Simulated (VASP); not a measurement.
Input of a VASP 6.6.1 run:

The input INCAR:

```
SYSTEM = Rb3Sr
PREC = Accurate
ENCUT = 500
EDIFF = 1E-7
ISMEAR = 1
SIGMA = 0.1
LREAL = .FALSE.
LASPH = .TRUE.
NELM = 120
ALGO = Normal
ISIF = 3
LWAVE = .FALSE.
LCHARG = .FALSE.
GGA = CA
IBRION = 2
NSW = 60
EDIFFG = -0.02
GGA_COMPAT = .FALSE.
NELMIN = 4
```

Contents of KPOINTS:

```
Automatic mesh
0
G
  4 4 4
  0 0 0
```

POSCAR

```
Rb3Sr
1.0
    0.0000000000      5.4402880000      5.4402880000
    5.4402880000      0.0000000000      5.4402880000
    5.4402880000      5.4402880000      0.0000000000
Rb Sr
3 1
Direct
    0.2500000000      0.2500000000      0.2500000000
    0.7500000000      0.7500000000      0.7500000000
    0.5000000000      0.5000000000      0.5000000000
    0.0000000000      0.0000000000      0.0000000000
```

Potentials or basis: VASP PAW LDA potentials, release 64 (Rb_sv, Sr_sv).

Launch:

```sh
$ cat potpaw_LDA.64/Rb_sv/POTCAR potpaw_LDA.64/Sr_sv/POTCAR > POTCAR
$ mpirun -np 1 vasp_std > vasp.out
```

What does it give for the space group after relaxing (to 0.1 Å)?

Fm-3m (No. 225).

What does it give for the relaxed volume?

68.85 Å³/atom.

Estimate the band gap on the k mesh.

zero (an odd number of electrons rules out a gap without spin polarisation).

Final structure:
```
Rb Sr
1.0
     0.00000    5.16383    5.16383
     5.16383    0.00000    5.16383
     5.16383    5.16383    0.00000
Rb Sr
3 1
Direct
  0.25000 0.25000 0.25000
  0.75000 0.75000 0.75000
  0.50000 0.50000 0.50000
  0.00000 0.00000 0.00000
```

The LDA cell relaxation behind this (4 atoms in its input) took 4.9 min of wall time on one MPI rank of Intel Xeon (Emerald Rapids). The host was shared with other jobs, which can slow a run.
